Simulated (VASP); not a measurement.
The system is Cr3Cd.

```xyz
4
Lattice="3.8640 0.0000 0.0000 0.0000 3.8640 0.0000 0.0000 0.0000 3.8640" Properties=species:S:1:pos:R:3 pbc="T T T"
Cr    0.0000    1.9320    1.9320
Cr    1.9320    0.0000    1.9320
Cr    1.9320    1.9320    0.0000
Cd    0.0000    0.0000    0.0000
```

| Quantity | Value |
| --- | --- |
| Program | VASP 6.6.1 |
| Task | relaxation of cell and atoms |
| Functional | PBE |
| Potentials or basis | VASP PAW PBE potentials, release 64 (Cr_pv, Cd) |
| Cutoff | 600 eV |
| k mesh | 4 × 4 × 4 |
| Occupations | gaussian, width 0.1 eV |
| Spin | no spin polarisation |

At the start: pressure -9.5 GPa; volume 14.42 Å³/atom.

**Question.** How do energy, volume and symmetry change on relaxing?

**Answer.** Over 3 steps the energy falls by 26.5 meV/atom and the volume is 13.60 Å³/atom (-5.7 %); space group Pm-3m (No. 221, to 0.1 Å) before and after.

Step by step:
| step | energy change (eV) | largest force (eV/Å) | pressure (GPa) | volume (Å³) |
| --- | --- | --- | --- | --- |
| 1 | 0.0000 | 0.0000 | -9.51 | 57.69 |
| 2 | 0.0420 | 0.0000 | 14.40 | 50.84 |
| 3 | -0.1059 | 0.0000 | -0.07 | 54.38 |

Final structure:
```
Cr Cd
1.0
     3.78870    0.00000    0.00000
     0.00000    3.78870    0.00000
     0.00000    0.00000    3.78870
Cr Cd
3 1
Direct
  0.00000 0.50000 0.50000
  0.50000 0.00000 0.50000
  0.50000 0.50000 0.00000
  0.00000 0.00000 0.00000
```

Caveat: the k points lie up to 0.41 Å⁻¹ apart in the final cell, too coarse for converged energies and pressures of a metal; the run has no spin polarisation.

Timing: the PBE cell relaxation behind this (4 atoms in its input) needed 32 s (wall time) on one MPI rank of virtual AMD Turin. Command: `mpirun -np 1 vasp_std > vasp.out`. The host was shared with other jobs, which can slow a run.
